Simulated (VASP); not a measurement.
# TiBeH2 in VASP: notebook

The runs below take TiBeH2 through single point, with PBE.

All numbers are computed with VASP 6.6.1; they aren't measurements. Logs are shortened: lines on timing, memory, paths and dates and some standing lists are left out, and cuts for length are marked.

**1. The cell of the first run**

It takes space group P222_1 (No. 17, orthorhombic). The conventional cell has a = 2.790 Å, b = 3.847 Å, c = 5.514 Å, α = 90.00°, β = 90.00°, γ = 90.00°. Within 2.5 Å of Ti (site symmetry 2) lie 6 H at 1.90 to 2.14 Å. Be (site symmetry 2) has 3 H at 1.52 to 1.69 Å within 2.0 Å. Within 2.0 Å of H (site symmetry 2) lie 1 Be at 1.52 Å and 2 Ti at 1.90 Å. H (site symmetry 2) has 2 Be at 1.69 Å and 2 Ti at 1.94 Å within 2.2 Å.

**2. Single point, PBE**

INCAR reads:

```
SYSTEM = TiBeH2
PREC = Accurate
ENCUT = 520
EDIFF = 1E-7
ISMEAR = 0
SIGMA = 0.1
LREAL = .FALSE.
LASPH = .TRUE.
NELM = 60
ALGO = Normal
ISIF = 2
LWAVE = .FALSE.
LCHARG = .FALSE.
GGA = PE
NBANDS = 26
```

KPOINTS reads:

```
Automatic mesh
0
G
  6 4 4
  0 0 0
```

POSCAR reads:

```
TiBeH2
1.0
    2.7902505363      0.0000000000      0.0000000000
    0.0000000000      3.8471506395      0.0000000000
    0.0000000000      0.0000000000      5.5140606426
Ti Be H
2 2 4
Direct
    0.0610203993      0.5000000000      0.0000000000
    0.9389796007      0.5000000000      0.5000000000
    0.5000000000      0.0176197220      0.7500000000
    0.5000000000      0.9823802780      0.2500000000
    0.5000000000      0.3787631108      0.2500000000
    0.5000000000      0.6212368892      0.7500000000
    0.1502828005      0.0000000000      0.0000000000
    0.8497171995      0.0000000000      0.5000000000
```

Potentials or basis: VASP PAW PBE potentials, release 64 (Ti_sv, Be, H).

The run is started by

```console
$ cat potpaw_PBE.64/Ti_sv/POTCAR potpaw_PBE.64/Be/POTCAR potpaw_PBE.64/H/POTCAR > POTCAR
$ mpirun -np 1 vasp_std > vasp.out
```

OUTCAR:

```text
SYSTEM = TiBeH2
   PREC = Accurate
   ENCUT = 520
   EDIFF = 1E-7
   ISMEAR = 0
   LREAL = .FALSE.
   LASPH = .TRUE.
   NELM = 60
   ISIF = 2
   GGA = PE

 ion  position               nearest neighbor table
   1  0.061  0.500  0.000-   5 1.90   6 1.90   3 2.62   4 2.62   2 2.78   2 2.78
   2  0.939  0.500  0.500-   5 1.90   6 1.90   3 2.62   4 2.62   1 2.78   1 2.78
   3  0.500  0.018  0.750-   6 1.52   2 2.62   1 2.62
   4  0.500  0.982  0.250-   5 1.52   2 2.62   1 2.62
   5  0.500  0.379  0.250-   4 1.52   2 1.90   1 1.90
   6  0.500  0.621  0.750-   3 1.52   2 1.90   1 1.90
   7  0.150  0.000  0.000-
   8  0.850  0.000  0.500-

  LATTYP: Found a simple orthorhombic cell.
 ALAT       =     2.7902505363
 B/A-ratio  =     1.3787832273
 C/A-ratio  =     1.9761883640

  Lattice vectors:

 A1 = (   2.7902505363,   0.0000000000,   0.0000000000)
 A2 = (   0.0000000000,   3.8471506395,   0.0000000000)
 A3 = (   0.0000000000,   0.0000000000,   5.5140606426)

Analysis of symmetry for initial positions (statically):
=====================================================================
 Subroutine PRICEL returns:
 Original cell was already a primitive cell.

 Routine SETGRP: Setting up the symmetry group for a
 simple orthorhombic supercell.

 Subroutine GETGRP returns: Found  4 space group operations
 (whereof  2 operations were pure point group operations)
 out of a pool of  8 trial point group operations.

The static configuration has the point symmetry C_2 .
 The point group associated with its full space group is D_2 .

Analysis of symmetry for dynamics (positions and initial velocities):
=====================================================================
 Subroutine PRICEL returns:
 Original cell was already a primitive cell.

 Routine SETGRP: Setting up the symmetry group for a
 simple orthorhombic supercell.

 Subroutine GETGRP returns: Found  4 space group operations
 (whereof  2 operations were pure point group operations)
 out of a pool of  8 trial point group operations.

The dynamic configuration has the point symmetry C_2 .
 The point group associated with its full space group is D_2 .

 Subroutine INISYM returns: Found  4 space group operations
 (whereof  2 operations are pure point group operations),
 and found     1 'primitive' translations

----------------------------------------------------------------------------------------

                                     Primitive cell

  volume of cell :      59.1908

  direct lattice vectors                    reciprocal lattice vectors
     2.790250536  0.000000000  0.000000000     0.358390756  0.000000000  0.000000000
     0.000000000  3.847150640  0.000000000     0.000000000  0.259932634  0.000000000
     0.000000000  0.000000000  5.514060643     0.000000000  0.000000000  0.181354552

  length of vectors
     2.790250536  3.847150640  5.514060643     0.358390756  0.259932634  0.181354552

  position of ions in fractional coordinates (direct lattice)
     0.061020399  0.500000000  0.000000000
     0.938979601  0.500000000  0.500000000
     0.500000000  0.017619722  0.750000000
     0.500000000  0.982380278  0.250000000
     0.500000000  0.378763111  0.250000000
     0.500000000  0.621236889  0.750000000
     0.150282801  0.000000000  0.000000000
     0.849717199  0.000000000  0.500000000

  ion indices of the primitive-cell ions
   primitive index   ion index
                 1           1
                 2           2
                 3           3
                 4           4
                 5           5
                 6           6
                 7           7
                 8           8

----------------------------------------------------------------------------------------

 KPOINTS: Automatic mesh

Automatic generation of k-mesh.
 Grid dimensions read from file:
 generate k-points for:    6    4    4

 Generating k-lattice:

  Cartesian coordinates                     Fractional coordinates (reciprocal lattice)
     0.059731793  0.000000000  0.000000000     0.166666667  0.000000000  0.000000000
     0.000000000  0.064983159  0.000000000     0.000000000  0.250000000  0.000000000
     0.000000000  0.000000000  0.045338638     0.000000000  0.000000000  0.250000000

  Length of vectors
     0.059731793  0.064983159  0.045338638

  Shift w.r.t. Gamma in fractional coordinates (k-lattice)
     0.000000000  0.000000000  0.000000000

 Subroutine IBZKPT returns following result:
 ===========================================

 Found     36 irreducible k-points:

 Following reciprocal coordinates:
            Coordinates               Weight
  0.000000  0.000000  0.000000      1.000000
  0.166667  0.000000  0.000000      2.000000
  0.333333  0.000000  0.000000      2.000000
  0.500000  0.000000  0.000000      1.000000
  0.000000  0.250000  0.000000      2.000000
  0.166667  0.250000  0.000000      4.000000
[... 16 lines left out ...]
  0.333333  0.500000  0.250000      4.000000
  0.500000  0.500000  0.250000      2.000000
 [... further k-points ...]
   k-points           NKPTS =     36   k-points in BZ     NKDIM =     36   number of bands    NBANDS=     26
   number of dos      NEDOS =    301   number of ions     NIONS =      8
   total plane-waves  NPLWV =  30240
   dimension x,y,z NGX =    24 NGY =   30 NGZ =   42
   dimension x,y,z NGXF=    48 NGYF=   60 NGZF=   84
   ions per type =               2   2   4
   NGX,Y,Z   is equivalent  to a cutoff of  14.30, 12.96, 12.66 a.u.
   NGXF,Y,Z  is equivalent  to a cutoff of  28.60, 25.93, 25.33 a.u.
 SYSTEM =  TiBeH2
   PREC   = accura    normal or accurate (medium, high low for compatibility)
   ISTART =      0    job   : 0-new  1-cont  2-samecut
   ICHARG =      2    charge: 1-file 2-atom 10-const
   ISPIN  =      1    spin polarized calculation?
   LNONCOLLINEAR =      F non collinear calculations
   LSORBIT =      F    spin-orbit coupling
   LASPH  =      T    aspherical Exc in radial PAW
   ENCUT  =  520.0 eV  38.22 Ry    6.18 a.u.   5.19  7.15 10.25*2*pi/ulx,y,z
   NELM   =     60;   NELMIN=  2; NELMDL= -5     # of ELM steps
   EDIFF  = 0.1E-06   stopping-criterion for ELM
   LREAL  =      F    real-space projection
   EDIFFG = 0.1E-05   stopping-criterion for IOM
   NSW    =      0    number of steps for IOM
   IBRION =     -1    ionic relax: 0-MD 1-quasi-New 2-CG
   NFREE  =      0    steps in history (QN), initial steepest desc. (CG)
   ISIF   =      2    stress and relaxation
   ISYM   =      2    0-nonsym 1-usesym 2-fastsym
   POTIM  = 0.5000    time-step for ionic-motion
   TEBEG  =    0.0;   TEEND  =   0.0 temperature during run
   PSTRESS=    0.0 pullay stress
   NELECT =      32.0000    total number of electrons
   NUPDOWN=      -1.0000    fix difference up-down
   EMIN   =  10.00;   EMAX   =-10.00  energy-range for DOS
   EFERMI =   0.00;   METHOD = LEGACY
   ISMEAR =     0;   SIGMA  =   0.10  broadening in eV -4-tet -1-fermi 0-gaus
   EFERMI_NEDOS =   21; number of points for ismear=-14 and -15
   IALGO  =     38    algorithm
   IMIX   =      4    mixing-type and parameters
     AMIX     =   0.40;   BMIX     =  1.00
     AMIX_MAG =   1.60;   BMIX_MAG =  1.00
  volume/ion in A,a.u.               =       7.40        49.93
  Fermi-wavevector in a.u.,A,eV,Ry     =   1.333645  2.520223 24.199438  1.778608
  Thomas-Fermi vector in A             =   2.462487
   LORBIT       =      0    0 simple, 1 ext, 2 COOP (PROOUT), +10 PAW based schemes
   GGA     = PE    functional components
   LHFCALC =     F    Hartree Fock is set to
   AEXX    =    0.0000 exact exchange contribution
   IVDW    =     0    specifies the selected vdW correction
   LEPSILON=     F    determine dielectric tensor
   LRPA    =     F    only Hartree local field effects (RPA)
 non-spin polarized calculation
 Gauss-broadening in eV      SIGMA  =   0.10
  energy-cutoff  :      520.00
  volume of cell :       59.19
 maximum number of plane-waves:      1610
 NGX is ok and might be reduce to    24
   NGX = 11   NGY = 15   NGZ = 21

 number of electron      31.9999993 magnetization

 Free energy of the ion-electron system (eV)
  ---------------------------------------------------
  ext. energy  EPLUGINS =         0.00000000
  ---------------------------------------------------
  free energy    TOTEN  =       -37.32438949 eV

  energy without entropy =      -37.32025680  energy(sigma->0) =      -37.32232315

 E-fermi :   7.8347     XC(G=0): -11.3200

 val. band max:        7.7879244189   @ k =   0.3333   0.0000   0.0000
 cond. band min:       7.9233590009   @ k =   0.1667   0.0000   0.0000
 fundamental gap:      0.1354345820
 Fermi energy:         7.8346776071

 k-point     1 :       0.0000    0.0000    0.0000
  band No.  band energies     occupation
      1     -49.0147      2.00000
      2     -48.9399      2.00000
      3     -25.5897      2.00000
      4     -25.4279      2.00000
      5     -25.3851      2.00000
      6     -24.9672      2.00000
[... 18 lines left out ...]
     25      13.6096      0.00000
     26      13.8762      0.00000

 k-point     2 :       0.1667    0.0000    0.0000
  band No.  band energies     occupation
      1     -48.9970      2.00000
      2     -48.9237      2.00000
      3     -25.5621      2.00000
      4     -25.4103      2.00000
      5     -25.3707      2.00000
      6     -25.0877      2.00000
[... 18 lines left out ...]
     25      12.5895      0.00000
     26      14.0027      0.00000

 k-point     3 :       0.3333    0.0000    0.0000
  band No.  band energies     occupation
      1     -48.9614      2.00000
      2     -48.8912      2.00000
      3     -25.5062      2.00000
      4     -25.3757      2.00000
      5     -25.3747      2.00000
      6     -25.3419      2.00000
[... 572 lines left out ...]
 k-point    23 :       0.3333    0.5000    0.2500
  band No.  band energies     occupation
      1     -48.9494      2.00000
      2     -48.8999      2.00000
      3     -25.4736      2.00000
      4     -25.3901      2.00000
      5     -25.3844      2.00000
      6     -25.3356      2.00000
[... 18 lines left out ...]
     25      12.5769      0.00000
     26      13.1005      0.00000

 k-point    24 :       0.5000    0.5000    0.2500
  band No.  band energies     occupation
      1     -48.9317      2.00000
      2     -48.8834      2.00000
      3     -25.5087      2.00000
      4     -25.4403      2.00000
      5     -25.4287      2.00000
      6     -25.3723      2.00000
[... 18 lines left out ...]
     25      12.3015      0.00000
     26      12.9905      0.00000

 [... further k-points ...]
[... 5 lines left out ...]
  --------------------------------------------------------------------------------------
  -------------------------------------------------------------------------------------
  Total        0.1141395     -0.2442657      0.1339256      0.0000000      0.0000000      0.0000000
  in kB        3.0895323     -6.6117911      3.6251014      0.0000000      0.0000000      0.0000000
  external PRESSURE =       0.0342809 kB  Pullay stress =       0.0000000 kB

 VOLUME and BASIS-vectors are now :
 -----------------------------------------------------------------------------
  energy-cutoff  :      520.00
  volume of cell :       59.19
      direct lattice vectors                 reciprocal lattice vectors
     2.790250536  0.000000000  0.000000000     0.358390756  0.000000000  0.000000000
     0.000000000  3.847150640  0.000000000     0.000000000  0.259932634  0.000000000
     0.000000000  0.000000000  5.514060643     0.000000000  0.000000000  0.181354552

 POSITION                                       TOTAL-FORCE (eV/Angst)
 -----------------------------------------------------------------------------------
      0.17026      1.92358      0.00000        -0.096441      0.000000      0.000000
      2.61999      1.92358      2.75703         0.096441      0.000000      0.000000
      1.39513      0.06779      4.13555        -0.000000      0.006764      0.000000
      1.39513      3.77936      1.37852        -0.000000     -0.006764     -0.000000
      1.39513      1.45716      1.37852        -0.000000      0.012740     -0.000000
      1.39513      2.38999      4.13555        -0.000000     -0.012740      0.000000
      0.41933      0.00000      0.00000         0.019973      0.000000      0.000000
      2.37092      0.00000      2.75703        -0.019973      0.000000      0.000000
 -----------------------------------------------------------------------------------
    total drift:                               -0.000000     -0.000000     -0.000000

  FREE ENERGIE OF THE ION-ELECTRON SYSTEM (eV)
  ---------------------------------------------------
  free  energy   TOTEN  =       -37.3243894939 eV

  energy  without entropy=      -37.3202568037  energy(sigma->0) =      -37.32232315
```

Wall time 76 s (1 thread of Intel Xeon Platinum 8259CL at 2.50GHz (Skylake/Cascade Lake), shared host); peak memory 0.2 GiB.

What came out:

```yaml
Free_energy: -37.3244 eV
Pressure: 0.0 GPa
Largest_force: 0.096 eV/Å
Band_gap_on_the_k_mesh: zero (band 16 reaches 8.03 eV, above the bottom of band 17 at 7.60 eV)
```

Forces in eV/Å, atoms in the order of the input:
```
Ti  -0.096  0.000  0.000
Ti   0.096  0.000  0.000
Be   0.000  0.007  0.000
Be   0.000 -0.007  0.000
H    0.000  0.013  0.000
H    0.000 -0.013  0.000
H    0.020  0.000  0.000
H   -0.020  0.000  0.000
```

Caveat: the k points lie up to 0.41 Å⁻¹ apart.

(Part 1 of 2 ends here.)
